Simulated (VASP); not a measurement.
Write the native input for VASP 6.6.1 that does the following.

- Task: single point
- Functional: PBE
- Potentials or basis: VASP PAW PBE potentials, release 64 (Cr_pv, Co, C, N)
- Cutoff: 600 eV
- k mesh: 8 × 8 × 8
- Occupations: gaussian, width 0.1 eV
- Spin: collinear spin, ferrimagnetic start
- Starting moments: [-1.98, 1.13, 0.0, 0.0, 0.0, 0.0, 0.0, 0.0, 0.0, 0.0] μB
- Dipole correction: no
- Further INCAR settings: ALGO = Normal; EDIFF = 1e-06; NBANDS = 44

The structure of CrCoC4N4 lies in POSCAR:

```
CrCoC4N4
1.0
    5.6224751101      0.0000000000      0.0000000000
    0.0000000000      5.6224751101      0.0000000000
    0.0000000000      0.0000000000      5.6224751101
Cr Co C N
1 1 4 4
Direct
    0.5000000000      0.5000000000      0.5000000000
    0.0000000000      0.0000000000      0.0000000000
    0.1869891001      0.1869891001      0.1869891001
    0.1869891001      0.8130108999      0.8130108999
    0.8130108999      0.1869891001      0.8130108999
    0.8130108999      0.8130108999      0.1869891001
    0.3096282626      0.3096282626      0.3096282626
    0.3096282626      0.6903717374      0.6903717374
    0.6903717374      0.3096282626      0.6903717374
    0.6903717374      0.6903717374      0.3096282626
```

One way to write it, as run:

INCAR

```
PREC = Accurate ; ENCUT = 600
EDIFF = 1E-6 ; ISMEAR = 0
SIGMA = 0.1 ; LREAL = False
LASPH = True ; NELM = 200
ALGO = Normal ; ISIF = 2
LWAVE = False ; LCHARG = False
ISPIN = 2 ; MAGMOM = -1.98 1.13 0 0 0 0 0 0 0 0
LORBIT = 11 ; LMAXMIX = 4
GGA = PE ; NBANDS = 44
GGA_COMPAT = False
```

KPOINTS

```
Automatic mesh
0
Gamma
  8 8 8
```

Potentials or basis: VASP PAW PBE potentials, release 64 (Cr_pv, Co, C, N).

The run is started by

```sh
$ cat potpaw_PBE.64/Cr_pv/POTCAR potpaw_PBE.64/Co/POTCAR potpaw_PBE.64/C/POTCAR potpaw_PBE.64/N/POTCAR > POTCAR
$ mpirun -np 1 vasp_std > vasp.out
```

Results of the run:

```yaml
Pressure: 0.3 GPa
Largest_force: 0.189 eV/Å
Band_gap_on_the_k_mesh: zero (filled and empty bands overlap)
Net_moment: -1.00 μB per cell
Site_moments: Cr -2.19; Co +1.16; C -0.06; N +0.09 μB
Valence_electrons_inside_the_program's_atomic_spheres: Cr 10.94; Co 8.75; C 2.53; N 3.90
```

It took 9.2 min on 1 thread of AMD EPYC 9R45 96-Core Processor (Zen 5), with other jobs on the host, peak memory 0.73 GiB.
